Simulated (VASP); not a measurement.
# Al2Ru (P1) in VASP: single point with PBEsol

Aim: the single point of Al2Ru with PBEsol.

Program: VASP 6.6.1. These are calculated values, not measurements. Logs are shortened: lines on timing, memory, paths and dates and some standing lists are left out, and cuts for length are marked.

### 1 The cell of the first run

The typed cell holds 6 atoms: a = 5.864 Å, b = 4.928 Å, c = 4.626 Å, α = 74.77°, β = 53.27°, γ = 49.79°.

### 2 Single point, PBEsol

The input, INCAR:

```
PREC = Accurate
ENCUT = 520
EDIFF = 1E-7
ISMEAR = 0
SIGMA = 0.01
LREAL = False
LASPH = True
NELM = 80
ALGO = Normal
ISIF = 2
LWAVE = False
LCHARG = False
GGA = PS
NBANDS = 29
```

The input, KPOINTS:

```
regular mesh
0
Gamma
  6 6 6
```

The input, POSCAR:

```
Al2Ru
1.0
    0.0529171655      3.9973273993      4.2901603360
    2.4116476635      0.0228694021      4.2977297097
    2.3629294666      3.9769337790      0.0468751789
Al Ru
4 2
Direct
    0.0890265550      0.4259200438      0.0860103818
    0.4478321140      0.0624033042      0.3702542786
    0.1895570851      0.8171346838      0.1546400665
    0.7781889778      0.1697987011      0.8929503318
    0.7401826596      0.7465081934      0.7642399612
    0.5098601743      0.4707150283      0.4832243085
```

Potentials or basis: VASP PAW PBE potentials, release 64 (Al, Ru_pv).

Command:

```
$ cat potpaw_PBE.64/Al/POTCAR potpaw_PBE.64/Ru_pv/POTCAR > POTCAR
$ mpirun -np 1 vasp_std > vasp.out
```

OUTCAR:

```text
PREC = Accurate
   ENCUT = 520
   EDIFF = 1E-7
   ISMEAR = 0
   LREAL = False
   LASPH = True
   NELM = 80
   ISIF = 2
   GGA = PS

 ion  position               nearest neighbor table
   1  0.089  0.426  0.086-   6 2.46   3 2.49   2 2.56   2 2.59   6 2.60   3 2.62   5 2.67   5 2.70
                             5 2.71   4 2.90   2 2.92   4 3.03   4 3.35   4 3.35
   2  0.448  0.062  0.370-   4 2.12   6 2.49   5 2.51   1 2.56   1 2.59   6 2.64   5 2.74   5 2.83
                             4 2.86   1 2.92   3 3.09   3 3.12   3 3.17   3 3.23
   3  0.190  0.817  0.155-   5 2.39   1 2.49   4 2.52   6 2.58   5 2.61   1 2.62   4 2.70   6 2.71
                             6 2.79   4 2.89   2 3.09   2 3.12   2 3.17   2 3.23
   4  0.778  0.170  0.893-   2 2.12   6 2.47   5 2.48   3 2.52   5 2.63   3 2.70   6 2.71   2 2.86
                             3 2.89   1 2.90   6 2.91   1 3.03   1 3.35   1 3.35
   5  0.740  0.747  0.764-   3 2.39   4 2.48   2 2.51   3 2.61   4 2.63   1 2.67   1 2.70   1 2.71
                             2 2.74   2 2.83   6 3.06   6 3.11   6 3.15   6 3.28
   6  0.510  0.471  0.483-   1 2.46   4 2.47   2 2.49   3 2.58   1 2.60   2 2.64   3 2.71   4 2.71
                             3 2.79   4 2.91   5 3.06   5 3.11   5 3.15   5 3.28

  Warning from LATTYP: Got some problem with cell dimensions!
  Tried to take original basis but could not verify dimensions!
  LATTYP: Found a triclinic cell.
 ALAT       =     4.9281891319
 B/A-ratio  =     1.1780701604
 C/A-ratio  =     0.9581561039
 COS(alpha) =     0.0164757821
 COS(beta)  =     0.4993826212
 COS(gamma) =     0.6394584752

  Lattice vectors:

 A1 = (   2.4116476635,   0.0228694021,   4.2977297097)
 A2 = (   0.0487181969,  -3.9540643769,   4.2508545308)
 A3 = (   4.7216599646,   0.0024757818,   0.0544445526)

Analysis of symmetry for initial positions (statically):
=====================================================================
 Subroutine PRICEL returns:
 Original cell was already a primitive cell.

 Routine SETGRP: Setting up the symmetry group for a
 triclinic supercell.

 Subroutine GETGRP returns: Found  1 space group operations
 (whereof  1 operations were pure point group operations)
 out of a pool of  2 trial point group operations.

The static configuration has the point symmetry C_1 .

Analysis of symmetry for dynamics (positions and initial velocities):
=====================================================================
 Subroutine PRICEL returns:
 Original cell was already a primitive cell.

 Routine SETGRP: Setting up the symmetry group for a
 triclinic supercell.

 Subroutine GETGRP returns: Found  1 space group operations
 (whereof  1 operations were pure point group operations)
 out of a pool of  2 trial point group operations.

The dynamic configuration has the point symmetry C_1 .

 Subroutine INISYM returns: Found  1 space group operations
 (whereof  1 operations are pure point group operations),
 and found     1 'primitive' translations

----------------------------------------------------------------------------------------

                                     Primitive cell

  volume of cell :      80.1524

  direct lattice vectors                    reciprocal lattice vectors
     0.052917166  3.997327399  4.290160336    -0.213227608  0.125288575  0.118984818
     2.411647664  0.022869402  4.297729710     0.210527674 -0.126444871  0.115217377
     2.362929467  3.976933779  0.046875179     0.213110393  0.126246072 -0.120257528

  length of vectors
     5.864034641  4.928189132  4.626190142     0.274446037  0.271266015  0.275347023

  position of ions in fractional coordinates (direct lattice)
     0.089026555  0.425920044  0.086010382
     0.447832114  0.062403304  0.370254279
     0.189557085  0.817134684  0.154640067
     0.778188978  0.169798701  0.892950332
     0.740182660  0.746508193  0.764239961
     0.509860174  0.470715028  0.483224308

  ion indices of the primitive-cell ions
   primitive index   ion index
                 1           1
                 2           2
                 3           3
                 4           4
                 5           5
                 6           6

----------------------------------------------------------------------------------------

 KPOINTS: regular mesh

Automatic generation of k-mesh.
 Grid dimensions read from file:
 generate k-points for:    6    6    6

 Generating k-lattice:

  Cartesian coordinates                     Fractional coordinates (reciprocal lattice)
    -0.035537935  0.020881429  0.019830803     0.166666667  0.000000000  0.000000000
     0.035087946 -0.021074145  0.019202896     0.000000000  0.166666667 -0.000000000
     0.035518399  0.021041012 -0.020042921    -0.000000000 -0.000000000  0.166666667

  Length of vectors
     0.045741006  0.045211003  0.045891171

  Shift w.r.t. Gamma in fractional coordinates (k-lattice)
     0.000000000  0.000000000  0.000000000

 Subroutine IBZKPT returns following result:
 ===========================================

 Found    112 irreducible k-points:

 Following reciprocal coordinates:
            Coordinates               Weight
  0.000000  0.000000  0.000000      1.000000
  0.166667  0.000000  0.000000      2.000000
  0.333333  0.000000 -0.000000      2.000000
  0.500000  0.000000  0.000000      1.000000
 -0.000000  0.166667 -0.000000      2.000000
  0.166667  0.166667  0.000000      2.000000
[... 16 lines left out ...]
  0.333333  0.000000  0.166667      2.000000
  0.500000 -0.000000  0.166667      2.000000
 [... further k-points ...]
   k-points           NKPTS =    112   k-points in BZ     NKDIM =    112   number of bands    NBANDS=     29
   number of dos      NEDOS =    301   number of ions     NIONS =      6
   total plane-waves  NPLWV =  69120
   dimension x,y,z NGX =    48 NGY =   40 NGZ =   36
   dimension x,y,z NGXF=    96 NGYF=   80 NGZF=   72
   ions per type =               4   2
   NGX,Y,Z   is equivalent  to a cutoff of  13.61, 13.49, 12.94 a.u.
   NGXF,Y,Z  is equivalent  to a cutoff of  27.22, 26.99, 25.87 a.u.
 SYSTEM =  unknown system
   PREC   = accura    normal or accurate (medium, high low for compatibility)
   ISTART =      0    job   : 0-new  1-cont  2-samecut
   ICHARG =      2    charge: 1-file 2-atom 10-const
   ISPIN  =      1    spin polarized calculation?
   LNONCOLLINEAR =      F non collinear calculations
   LSORBIT =      F    spin-orbit coupling
   LASPH  =      T    aspherical Exc in radial PAW
   ENCUT  =  520.0 eV  38.22 Ry    6.18 a.u.  10.90  9.16  8.60*2*pi/ulx,y,z
   NELM   =     80;   NELMIN=  2; NELMDL= -5     # of ELM steps
   EDIFF  = 0.1E-06   stopping-criterion for ELM
   LREAL  =      F    real-space projection
   EDIFFG = 0.1E-05   stopping-criterion for IOM
   NSW    =      0    number of steps for IOM
   IBRION =     -1    ionic relax: 0-MD 1-quasi-New 2-CG
   NFREE  =      0    steps in history (QN), initial steepest desc. (CG)
   ISIF   =      2    stress and relaxation
   ISYM   =      2    0-nonsym 1-usesym 2-fastsym
   POTIM  = 0.5000    time-step for ionic-motion
   TEBEG  =    0.0;   TEEND  =   0.0 temperature during run
   PSTRESS=    0.0 pullay stress
   NELECT =      40.0000    total number of electrons
   NUPDOWN=      -1.0000    fix difference up-down
   EMIN   =  10.00;   EMAX   =-10.00  energy-range for DOS
   EFERMI =   0.00;   METHOD = LEGACY
   ISMEAR =     0;   SIGMA  =   0.01  broadening in eV -4-tet -1-fermi 0-gaus
   EFERMI_NEDOS =   21; number of points for ismear=-14 and -15
   IALGO  =     38    algorithm
   IMIX   =      4    mixing-type and parameters
     AMIX     =   0.40;   BMIX     =  1.00
     AMIX_MAG =   1.60;   BMIX_MAG =  1.00
  volume/ion in A,a.u.               =      13.36        90.15
  Fermi-wavevector in a.u.,A,eV,Ry     =   1.298542  2.453888 22.942287  1.686211
  Thomas-Fermi vector in A             =   2.429863
   LORBIT       =      0    0 simple, 1 ext, 2 COOP (PROOUT), +10 PAW based schemes
   GGA     = PS    functional components
   LHFCALC =     F    Hartree Fock is set to
   AEXX    =    0.0000 exact exchange contribution
   IVDW    =     0    specifies the selected vdW correction
   LEPSILON=     F    determine dielectric tensor
   LRPA    =     F    only Hartree local field effects (RPA)
 non-spin polarized calculation
 Gauss-broadening in eV      SIGMA  =   0.01
  energy-cutoff  :      520.00
  volume of cell :       80.15
 maximum number of plane-waves:      2172
 NGX is ok and might be reduce to    48
   NGX = 21   NGY = 19   NGZ = 17

 number of electron      40.0000000 magnetization

 Free energy of the ion-electron system (eV)
  ---------------------------------------------------
  ext. energy  EPLUGINS =         0.00000000
  ---------------------------------------------------
  free energy    TOTEN  =       -39.28112479 eV

  energy without entropy =      -39.28112479  energy(sigma->0) =      -39.28112479

 E-fermi :  10.9885     XC(G=0): -12.1217

 val. band max:       10.9451643848   @ k =   0.0000   0.0000   0.0000
 cond. band min:      11.0355813901   @ k =   0.0000  -0.0000   0.5000
 fundamental gap:      0.0904170053
 Fermi energy:        10.9885125818

 k-point     1 :       0.0000    0.0000    0.0000
  band No.  band energies     occupation
      1     -31.7247      2.00000
      2     -31.7154      2.00000
      3     -31.6873      2.00000
      4     -31.6031      2.00000
      5     -31.5396      2.00000
      6     -31.4750      2.00000
[... 21 lines left out ...]
     28      15.2817      0.00000
     29      15.6205      0.00000

 k-point     2 :       0.1667    0.0000    0.0000
  band No.  band energies     occupation
      1     -31.7235      2.00000
      2     -31.7165      2.00000
      3     -31.6856      2.00000
      4     -31.6117      2.00000
      5     -31.5319      2.00000
      6     -31.4772      2.00000
[... 696 lines left out ...]
 k-point    24 :       0.5000   -0.0000    0.1667
  band No.  band energies     occupation
      1     -31.7237      2.00000
      2     -31.7131      2.00000
      3     -31.6800      2.00000
      4     -31.6316      2.00000
      5     -31.5146      2.00000
      6     -31.4872      2.00000
[... 21 lines left out ...]
     28      17.0598      0.00000
     29      17.8524      0.00000

 [... further k-points ...]

------------------------ aborting loop because EDIFF is reached ----------------------------------------

  FORCE on cell =-STRESS in cart. coord.  units (eV):
  Direction    XX          YY          ZZ          XY          YZ          ZX
  --------------------------------------------------------------------------------------
  -------------------------------------------------------------------------------------
  Total        2.5349376      3.1596057     10.7832196     -0.4188998     -2.0387608     -3.9498722
  in kB       50.6711857     63.1577555    215.5471334     -8.3734409    -40.7530467    -78.9544918
  external PRESSURE =     109.7920249 kB  Pullay stress =       0.0000000 kB

 VOLUME and BASIS-vectors are now :
 -----------------------------------------------------------------------------
  energy-cutoff  :      520.00
  volume of cell :       80.15
      direct lattice vectors                 reciprocal lattice vectors
     0.052917166  3.997327399  4.290160336    -0.213227608  0.125288575  0.118984818
     2.411647664  0.022869402  4.297729710     0.210527674 -0.126444871  0.115217377
     2.362929467  3.976933779  0.046875179     0.213110393  0.126246072 -0.120257528

 POSITION                                       TOTAL-FORCE (eV/Angst)
 -----------------------------------------------------------------------------------
      1.23512      0.70767      2.21646        -0.734665     -0.907184     -1.461715
      1.04908      3.26404      2.20682         3.061543      2.182967     -5.064004
      2.34608      1.39140      4.33230         1.686292     -0.291333      0.004896
      2.56065      6.66576      4.11016        -3.512975     -1.470227      5.013017
      3.64533      6.01516      6.41962        -1.199424     -0.369433      0.532071
      2.30400      3.97059      4.23304         0.699230      0.855210      0.975735
 -----------------------------------------------------------------------------------
    total drift:                               -0.000143      0.000075     -0.000122

  FREE ENERGIE OF THE ION-ELECTRON SYSTEM (eV)
  ---------------------------------------------------
  free  energy   TOTEN  =       -39.2811247908 eV

  energy  without entropy=      -39.2811247908  energy(sigma->0) =      -39.28112479
```

Run time: 5 min. Hardware: 1 thread of Intel Xeon Platinum 8259CL at 2.50GHz (Skylake/Cascade Lake), shared host; peak memory 0.38 GiB.

What came out:

```
Free energy   : -39.2811 eV
Pressure      : 11.0 GPa
Largest force : 6.307 eV/Å
```

Forces in eV/Å, atoms in the order of the input:
```
Al  -0.735 -0.907 -1.462
Al   3.062  2.183 -5.064
Al   1.686 -0.291  0.005
Al  -3.513 -1.470  5.013
Ru  -1.199 -0.369  0.532
Ru   0.699  0.855  0.976
```

Caveat: the stress differs along the axes, from 5 to 22 GPa; the PAW data sets were made with another functional, which shifts forces and pressure a little.
